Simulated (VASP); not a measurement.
# Ti7SiO15 (a cell with a defect) in VASP: further runs

Ti7SiO15 (a cell with a defect) is run at these levels: PBE; tasks: single point.

Program: VASP 6.6.1. These are calculated values, not measurements. Logs are shortened: lines on timing, memory, paths and dates and some standing lists are left out, and cuts for length are marked.

### 1 The cell of the first run

The cell holds a defect, 23 atoms: a = 6.567 Å, b = 6.567 Å, c = 5.927 Å, α = 90.00°, β = 90.00°, γ = 90.00°.

### 2 Single point, PBE

INCAR reads:

```
SYSTEM = Ti7SiO15
ALGO     = Normal         ! electronic algorithm
EDIFF    = 1E-6           ! SCF threshold, eV
ENCUT    = 520            ! plane-wave cutoff, eV
GGA      = PE             ! functional
GGA_COMPAT= .False.      
ISIF     = 2              ! what is computed and relaxed
ISMEAR   = -1             ! smearing method
LASPH    = .True.         ! aspherical terms in the spheres
LCHARG   = .True.         ! write CHGCAR
LELF     = .True.         ! ELF
LREAL    = .False.        ! projectors in reciprocal space
LVHAR    = .True.       
LWAVE    = .False.        ! write WAVECAR
NBANDS   = 106            ! bands
NELM     = 120            ! most SCF steps
PREC     = Accurate       ! precision mode
SIGMA    = 0.01           ! smearing width, eV
```

KPOINTS reads:

```
Automatic mesh
0
Gamma
  1 1 1
  0.25 0.25 0.25
```

POSCAR reads:

```
Ti7SiO15
1.0
    4.6435389800      4.6435389800      0.0000000000
   -4.6435389800      4.6435389800      0.0000000000
    0.0000000000      0.0000000000      5.9273749100
Ti Si O
7 1 15
Direct
   -0.0031681655      0.4940362318     -0.0009314410
    0.5069349068      0.0733755012     -0.0285148152
   -0.0060026415     -0.0053438768      0.2391770424
   -0.0131595751      0.4892341832      0.4982161656
    0.4941744884     -0.0273882701      0.4744412228
    0.0012184672     -0.0094158787      0.7402479287
    0.4960406298      0.4665514835      0.7470560016
    0.4461478646      0.4718840543      0.2977932098
    0.2017852125      0.5112030954      0.2568497899
    0.6973867376      0.0031272484      0.2379093648
    0.0073888687      0.1994107305      0.0023013560
    0.0018448214      0.8070909959      0.0030841646
    0.5074030842      0.3700373804      0.0521510795
    0.3129975879      0.0004256452      0.2390731178
    0.8224165914      0.4964934094      0.2550009107
    0.2103953481      0.5063105985      0.7672028628
    0.7015875206      0.0032212500      0.7522490255
    0.0098750113      0.2007686388      0.5090577272
    0.5063623909      0.6689347313      0.4606109857
    0.0009281714      0.8074432057      0.5000171315
    0.4881699087      0.2922284072      0.4847925167
    0.3158985003     -0.0160205396      0.7488171522
    0.8021840704      0.5081303312      0.7583800701
```

Potentials or basis: VASP PAW PBE potentials, release 64 (Ti_sv, Si, O).

Launch:

```
cat potpaw_PBE.64/Ti_sv/POTCAR potpaw_PBE.64/Si/POTCAR potpaw_PBE.64/O/POTCAR > POTCAR
mpirun -np 1 vasp_std > vasp.out
```

OUTCAR:

```text
SYSTEM = Ti7SiO15
   EDIFF = 1E-6
   ENCUT = 520
   GGA = PE
   ISIF = 2
   ISMEAR = -1
   LASPH = .True.
   LREAL = .False.
   NELM = 120
   PREC = Accurate

 ion  position               nearest neighbor table
   1  0.997  0.494  0.999-  15 1.90  23 1.92  11 1.94  16 1.97   9 2.04  12 2.06
   2  0.507  0.073  0.971-  17 1.88  22 1.91  13 2.01  10 2.07  14 2.09   7 2.91
   3  0.994  0.995  0.239-  12 1.86  11 1.95  10 1.95  20 1.98  14 2.10  18 2.10
   4  0.987  0.489  0.498-  15 1.80  18 1.90  23 1.97   9 2.01  20 2.09  16 2.17
   5  0.494  0.973  0.474-  14 1.84  10 1.95  19 2.00  22 2.01  21 2.10  17 2.15
   6  0.001  0.991  0.740-  20 1.86  18 1.95  12 1.97  17 1.97  22 2.07  11 2.07
   7  0.496  0.467  0.747-  16 1.90  13 1.92  21 1.93  23 2.03  19 2.16   8 2.68   2 2.91
   8  0.446  0.472  0.298-  21 1.64   9 1.64  13 1.65  19 1.66  15 2.49   7 2.68
   9  0.202  0.511  0.257-   8 1.64   4 2.01   1 2.04
  10  0.697  0.003  0.238-   5 1.95   3 1.95   2 2.07
  11  0.007  0.199  0.002-   1 1.94   3 1.95   6 2.07
  12  0.002  0.807  0.003-   3 1.86   6 1.97   1 2.06
  13  0.507  0.370  0.052-   8 1.65   7 1.92   2 2.01
  14  0.313  0.000  0.239-   5 1.84   2 2.09   3 2.10
  15  0.822  0.496  0.255-   4 1.80   1 1.90   8 2.49
  16  0.210  0.506  0.767-   7 1.90   1 1.97   4 2.17
  17  0.702  0.003  0.752-   2 1.88   6 1.97   5 2.15
  18  0.010  0.201  0.509-   4 1.90   6 1.95   3 2.10
  19  0.506  0.669  0.461-   8 1.66   5 2.00   7 2.16
  20  0.001  0.807  0.500-   6 1.86   3 1.98   4 2.09
  21  0.488  0.292  0.485-   8 1.64   7 1.93   5 2.10
  22  0.316  0.984  0.749-   2 1.91   5 2.01   6 2.07
  23  0.802  0.508  0.758-   1 1.92   4 1.97   7 2.03

  LATTYP: Found a simple tetragonal cell.
 ALAT       =     6.5669558029
 C/A-ratio  =     0.9026061828

  Lattice vectors:

 A1 = (   4.6435389800,   4.6435389800,   0.0000000000)
 A2 = (  -4.6435389800,   4.6435389800,   0.0000000000)
 A3 = (   0.0000000000,   0.0000000000,   5.9273749100)

Analysis of symmetry for initial positions (statically):
=====================================================================
 Subroutine PRICEL returns:
 Original cell was already a primitive cell.

 Routine SETGRP: Setting up the symmetry group for a
 simple tetragonal supercell.

 Subroutine GETGRP returns: Found  1 space group operations
 (whereof  1 operations were pure point group operations)
 out of a pool of 16 trial point group operations.

The static configuration has the point symmetry C_1 .

Analysis of symmetry for dynamics (positions and initial velocities):
=====================================================================
 Subroutine PRICEL returns:
 Original cell was already a primitive cell.

 Routine SETGRP: Setting up the symmetry group for a
 simple tetragonal supercell.

 Subroutine GETGRP returns: Found  1 space group operations
 (whereof  1 operations were pure point group operations)
 out of a pool of 16 trial point group operations.

The dynamic configuration has the point symmetry C_1 .

 Subroutine INISYM returns: Found  1 space group operations
 (whereof  1 operations are pure point group operations),
 and found     1 'primitive' translations

----------------------------------------------------------------------------------------

                                     Primitive cell

  volume of cell :     255.6175

  direct lattice vectors                    reciprocal lattice vectors
     4.643538980  4.643538980  0.000000000     0.107676495  0.107676495  0.000000000
    -4.643538980  4.643538980  0.000000000    -0.107676495  0.107676495  0.000000000
     0.000000000  0.000000000  5.927374910     0.000000000  0.000000000  0.168708748

  length of vectors
     6.566955803  6.566955803  5.927374910     0.152277559  0.152277559  0.168708748

  position of ions in fractional coordinates (direct lattice)
     0.996831835  0.494036232  0.999068559
     0.506934907  0.073375501  0.971485185
     0.993997359  0.994656123  0.239177042
     0.986840425  0.489234183  0.498216166
     0.494174488  0.972611730  0.474441223
     0.001218467  0.990584121  0.740247929
[... 15 lines left out ...]
     0.315898500  0.983979460  0.748817152
     0.802184070  0.508130331  0.758380070

  ion indices of the primitive-cell ions
   primitive index   ion index
                 1           1
                 2           2
                 3           3
                 4           4
                 5           5
                 6           6
[... 15 lines left out ...]
                22          22
                23          23

----------------------------------------------------------------------------------------

 KPOINTS: Automatic mesh

Automatic generation of k-mesh.
 Grid dimensions read from file:
 generate k-points for:    1    1    1

 Generating k-lattice:

  Cartesian coordinates                     Fractional coordinates (reciprocal lattice)
     0.107676495  0.107676495  0.000000000     1.000000000  0.000000000  0.000000000
    -0.107676495  0.107676495  0.000000000     0.000000000  1.000000000  0.000000000
     0.000000000  0.000000000  0.168708748     0.000000000  0.000000000  1.000000000

  Length of vectors
     0.152277559  0.152277559  0.168708748

  Shift w.r.t. Gamma in fractional coordinates (k-lattice)
     0.250000000  0.250000000  0.250000000

 Subroutine IBZKPT returns following result:
 ===========================================

 Found      4 irreducible k-points:

 Following reciprocal coordinates:
            Coordinates               Weight
  0.250000  0.250000  0.250000      2.000000
 -0.250000  0.250000  0.250000      2.000000
 -0.250000 -0.250000  0.250000      2.000000
  0.250000 -0.250000  0.250000      2.000000
   k-points           NKPTS =      4   k-points in BZ     NKDIM =      4   number of bands    NBANDS=    106
   number of dos      NEDOS =    301   number of ions     NIONS =     23
   total plane-waves  NPLWV = 120000
   dimension x,y,z NGX =    50 NGY =   50 NGZ =   48
   dimension x,y,z NGXF=   100 NGYF=  100 NGZF=   96
   ions per type =               7   1  15
   NGX,Y,Z   is equivalent  to a cutoff of  12.66, 12.66, 13.46 a.u.
   NGXF,Y,Z  is equivalent  to a cutoff of  25.32, 25.32, 26.93 a.u.
 SYSTEM =  Ti7SiO15
   PREC   = accura    normal or accurate (medium, high low for compatibility)
   ISTART =      0    job   : 0-new  1-cont  2-samecut
   ICHARG =      2    charge: 1-file 2-atom 10-const
   ISPIN  =      1    spin polarized calculation?
   LNONCOLLINEAR =      F non collinear calculations
   LSORBIT =      F    spin-orbit coupling
   LASPH  =      T    aspherical Exc in radial PAW
   ENCUT  =  520.0 eV  38.22 Ry    6.18 a.u.  12.21 12.21 11.02*2*pi/ulx,y,z
   NELM   =    120;   NELMIN=  2; NELMDL= -5     # of ELM steps
   EDIFF  = 0.1E-05   stopping-criterion for ELM
   LREAL  =      F    real-space projection
   EDIFFG = 0.1E-04   stopping-criterion for IOM
   NSW    =      0    number of steps for IOM
   IBRION =     -1    ionic relax: 0-MD 1-quasi-New 2-CG
   NFREE  =      0    steps in history (QN), initial steepest desc. (CG)
   ISIF   =      2    stress and relaxation
   ISYM   =      2    0-nonsym 1-usesym 2-fastsym
   POTIM  = 0.5000    time-step for ionic-motion
   TEBEG  =    0.0;   TEEND  =   0.0 temperature during run
   PSTRESS=    0.0 pullay stress
   NELECT =     178.0000    total number of electrons
   NUPDOWN=      -1.0000    fix difference up-down
   EMIN   =  10.00;   EMAX   =-10.00  energy-range for DOS
   EFERMI =   0.00;   METHOD = LEGACY
   ISMEAR =    -1;   SIGMA  =   0.01  broadening in eV -4-tet -1-fermi 0-gaus
   EFERMI_NEDOS =   21; number of points for ismear=-14 and -15
   IALGO  =     38    algorithm
   IMIX   =      4    mixing-type and parameters
     AMIX     =   0.40;   BMIX     =  1.00
     AMIX_MAG =   1.60;   BMIX_MAG =  1.00
  volume/ion in A,a.u.               =      11.11        75.00
  Fermi-wavevector in a.u.,A,eV,Ry     =   1.451058  2.742101 28.647992  2.105568
  Thomas-Fermi vector in A             =   2.568598
   LORBIT       =      0    0 simple, 1 ext, 2 COOP (PROOUT), +10 PAW based schemes
   GGA     = PE    functional components
   LHFCALC =     F    Hartree Fock is set to
   AEXX    =    0.0000 exact exchange contribution
   IVDW    =     0    specifies the selected vdW correction
   LEPSILON=     F    determine dielectric tensor
   LRPA    =     F    only Hartree local field effects (RPA)
 non-spin polarized calculation
  energy-cutoff  :      520.00
  volume of cell :      255.62
 maximum number of plane-waves:      6869
 NGX is ok and might be reduce to    50
   NGX = 25   NGY = 25   NGZ = 23

 number of electron     178.0000004 magnetization

 Free energy of the ion-electron system (eV)
  ---------------------------------------------------
  ext. energy  EPLUGINS =         0.00000000
  ---------------------------------------------------
  free energy    TOTEN  =      -200.81312403 eV

  energy without entropy =     -200.81311804  energy(sigma->0) =     -200.81312103

 E-fermi :   6.6128     XC(G=0): -10.9351

 val. band max:        6.5069895385   @ k =  -0.2500   0.2500   0.2500
 cond. band min:       6.7129340581   @ k =   0.2500  -0.2500   0.2500
 fundamental gap:      0.2059445196
 Fermi energy:         6.6128277910

 k-point     1 :       0.2500    0.2500    0.2500
  band No.  band energies     occupation
      1     -52.4600      2.00000
      2     -52.4166      2.00000
      3     -52.2905      2.00000
      4     -52.2756      2.00000
      5     -52.2259      2.00000
      6     -51.6695      2.00000
[... 93 lines left out ...]
    100       7.6438      0.00000
    101       7.6828      0.00000

 k-point     2 :      -0.2500    0.2500    0.2500
  band No.  band energies     occupation
      1     -52.4600      2.00000
      2     -52.4166      2.00000
      3     -52.2905      2.00000
      4     -52.2756      2.00000
      5     -52.2259      2.00000
      6     -51.6695      2.00000
[... 93 lines left out ...]
    100       7.6155      0.00000
    101       7.7028      0.00000

 k-point     3 :      -0.2500   -0.2500    0.2500
  band No.  band energies     occupation
      1     -52.4600      2.00000
      2     -52.4166      2.00000
      3     -52.2905      2.00000
      4     -52.2756      2.00000
      5     -52.2259      2.00000
      6     -51.6695      2.00000
[... 93 lines left out ...]
    100       7.6323      0.00000
    101       7.7253      0.00000

 k-point     4 :       0.2500   -0.2500    0.2500
  band No.  band energies     occupation
      1     -52.4600      2.00000
      2     -52.4166      2.00000
      3     -52.2905      2.00000
      4     -52.2756      2.00000
      5     -52.2259      2.00000
      6     -51.6695      2.00000
[... 93 lines left out ...]
    100       7.6536      0.00000
    101       7.7249      0.00000
 [bands above 101 left out]

------------------------ aborting loop because EDIFF is reached ----------------------------------------

  FORCE on cell =-STRESS in cart. coord.  units (eV):
  Direction    XX          YY          ZZ          XY          YZ          ZX
  --------------------------------------------------------------------------------------
  -------------------------------------------------------------------------------------
  Total        1.9575953      2.1462981      6.5107436      0.8516118      0.4051159      0.1059075
  in kB       12.2699537     13.4527179     40.8084958      5.3377921      2.5392142      0.6638147
  external PRESSURE =      22.1770558 kB  Pullay stress =       0.0000000 kB

 VOLUME and BASIS-vectors are now :
 -----------------------------------------------------------------------------
  energy-cutoff  :      520.00
  volume of cell :      255.62
      direct lattice vectors                 reciprocal lattice vectors
     4.643538980  4.643538980  0.000000000     0.107676495  0.107676495  0.000000000
    -4.643538980  4.643538980  0.000000000    -0.107676495  0.107676495  0.000000000
     0.000000000  0.000000000  5.927374910     0.000000000  0.000000000  0.168708748

 POSITION                                       TOTAL-FORCE (eV/Angst)
 -----------------------------------------------------------------------------------
      2.33475      6.92290      5.92185         0.018540      0.097382      0.143434
      2.01325      2.69469      5.75836        -0.139303     -0.049664      0.150905
     -0.00306      9.23439      1.41769        -0.024085      0.118195      0.219595
      2.31065      6.85421      2.95311        -0.091910      0.190296      0.196741
     -2.22164      6.81108      2.81219         0.076142     -0.025357     -0.018880
     -4.59416      4.60547      4.38773         0.073766      0.168534      0.221630
[... 15 lines left out ...]
     -3.10226      6.03603      4.43852        -0.053970      0.066876      0.020330
      1.36545      6.08450      4.49520         0.021872     -0.110691     -0.027094
 -----------------------------------------------------------------------------------
    total drift:                                0.000087      0.000056     -0.001265

  FREE ENERGIE OF THE ION-ELECTRON SYSTEM (eV)
  ---------------------------------------------------
  free  energy   TOTEN  =      -200.8131240305 eV

  energy  without entropy=     -200.8131180389  energy(sigma->0) =     -200.81312103
```

It took 6.2 min on 1 thread of Intel Xeon (Emerald Rapids), shared host; peak memory 0.37 GiB.

Results:

* Free energy: -200.8131 eV
* Pressure: 2.2 GPa
* Largest force: 0.289 eV/Å
* Band gap on the k mesh: 0.21 eV

Forces in eV/Å, atoms in the order of the input:
```
Ti   0.019  0.097  0.143
Ti  -0.139 -0.050  0.151
Ti  -0.024  0.118  0.220
Ti  -0.092  0.190  0.197
Ti   0.076 -0.025 -0.019
Ti   0.074  0.169  0.222
Ti   0.017  0.134  0.082
Si  -0.010  0.048  0.058
O    0.079 -0.119  0.000
O   -0.019  0.038 -0.029
O    0.023 -0.005 -0.122
O    0.066 -0.083 -0.139
O    0.076  0.005 -0.012
O   -0.030 -0.149 -0.196
O   -0.169 -0.008 -0.054
O   -0.096 -0.006 -0.140
O   -0.041 -0.085 -0.205
O    0.029 -0.153 -0.140
O   -0.062  0.067  0.079
O    0.062 -0.053 -0.125
O    0.194 -0.086  0.038
O   -0.054  0.067  0.020
O    0.022 -0.111 -0.027
```

Stress tensor (GPa, compression positive):
```
1.23 0.53 0.07
0.53 1.35 0.25
0.07 0.25 4.08
```

### 3 Single point, PBE

INCAR reads:

```
SYSTEM = Ti7SiO15
PREC     = Accurate       ! precision mode
ENCUT    = 520            ! plane-wave cutoff, eV
EDIFF    = 1E-6           ! SCF threshold, eV
ISMEAR   = -1             ! smearing method
SIGMA    = 0.01           ! smearing width, eV
LREAL    = .FALSE.        ! projectors in reciprocal space
LASPH    = .TRUE.         ! aspherical terms in the spheres
NELM     = 120            ! most SCF steps
ALGO     = Normal         ! electronic algorithm
ISIF     = 2              ! what is computed and relaxed
LWAVE    = .FALSE.        ! write WAVECAR
LCHARG   = .FALSE.        ! write CHGCAR
GGA      = PE             ! functional
NBANDS   = 106            ! bands
GGA_COMPAT= .FALSE.
```

KPOINTS is that of step 2.

POSCAR reads:

```
Ti7SiO15
1.0
    4.6435389800      4.6435389800      0.0000000000
   -4.6435389800      4.6435389800      0.0000000000
    0.0000000000      0.0000000000      5.9273749100
Ti Si O
7 1 15
Direct
   -0.0038053950      0.4874214494      0.0010291234
    0.5043906189      0.0732929133     -0.0345650483
   -0.0075405849     -0.0082637403      0.2391486993
   -0.0121947937      0.4811173137      0.5011727865
    0.4935324135     -0.0108716650      0.4710970779
   -0.0000577146     -0.0180343054      0.7397978138
    0.4957828522      0.4745671372      0.7485995179
    0.4438385268      0.4912627007      0.3021958333
    0.1984434725      0.5086986478      0.2621128280
    0.6967303416      0.0051013893      0.2354656186
    0.0045245663      0.1940580243      0.0004313883
    0.0013067619      0.8019178941      0.0023938084
    0.5185736591      0.4257683651      0.0540836382
    0.3103204272      0.0078586613      0.2355513227
    0.8271901058      0.4920211739      0.2599084795
    0.2093477635      0.4980749618      0.7690706374
    0.6981364890     -0.0000191664      0.7501428655
    0.0082817222      0.1914069213      0.5087987593
    0.5029737039      0.6813150517      0.4712926114
    0.0005929745      0.8022395238      0.4991497999
    0.4912210299      0.3028911798      0.4779930480
    0.3132585957     -0.0154342411      0.7474900892
    0.8066200189      0.5006154810      0.7569629167
```

Potentials or basis: VASP PAW PBE potentials, release 64 (Ti_sv, Si, O).

Launch:

```
cat potpaw_PBE.64/Ti_sv/POTCAR potpaw_PBE.64/Si/POTCAR potpaw_PBE.64/O/POTCAR > POTCAR
mpirun -np 1 vasp_std > vasp.out
```

It took 4.6 min on 1 thread of Intel Xeon 8481C, shared host; peak memory 0.37 GiB.

It converged, with:

| Property | Result |
| --- | --- |
| Free energy | -200.4424 eV |
| Pressure | 3.5 GPa |
| Largest force | 1.161 eV/Å |
| Band gap on the k mesh | 0.26 eV |

Forces on the atoms (eV/Å):
```
Ti  -0.056  0.091  0.200
Ti  -0.522  0.389  0.139
Ti  -0.009  0.106  0.195
Ti  -0.091  0.183  0.262
Ti   0.067 -0.047  0.041
Ti   0.047  0.184  0.199
Ti  -0.010  0.151 -0.033
Si   0.093 -0.038 -0.005
O    0.062 -0.029 -0.057
O   -0.107  0.027 -0.054
O   -0.014  0.041 -0.085
O    0.038 -0.078 -0.064
O    0.772 -0.866 -0.022
O    0.016 -0.075 -0.171
O   -0.168  0.053 -0.141
O   -0.121 -0.002 -0.209
O   -0.027 -0.020 -0.117
O   -0.041 -0.042 -0.143
O   -0.034  0.079 -0.029
O    0.045 -0.049 -0.097
O    0.172 -0.076  0.106
O   -0.057  0.111  0.092
O   -0.053 -0.089 -0.008
```

Stress tensor (GPa, compression positive):
```
 2.24  2.47 -0.11
 2.47  2.07  0.22
-0.11  0.22  6.15
```

Levels at points of the mesh, in eV from the valence-band top:
```tsv
k point	band 86	band 87	band 88	band 89	band 90	band 91	band 92	band 93
(0.25, 0.25, 0.25)	-3.09	-2.98	-2.64	-0.01	0.33	0.43	0.60	0.68
```

[end of part 1 of 2]
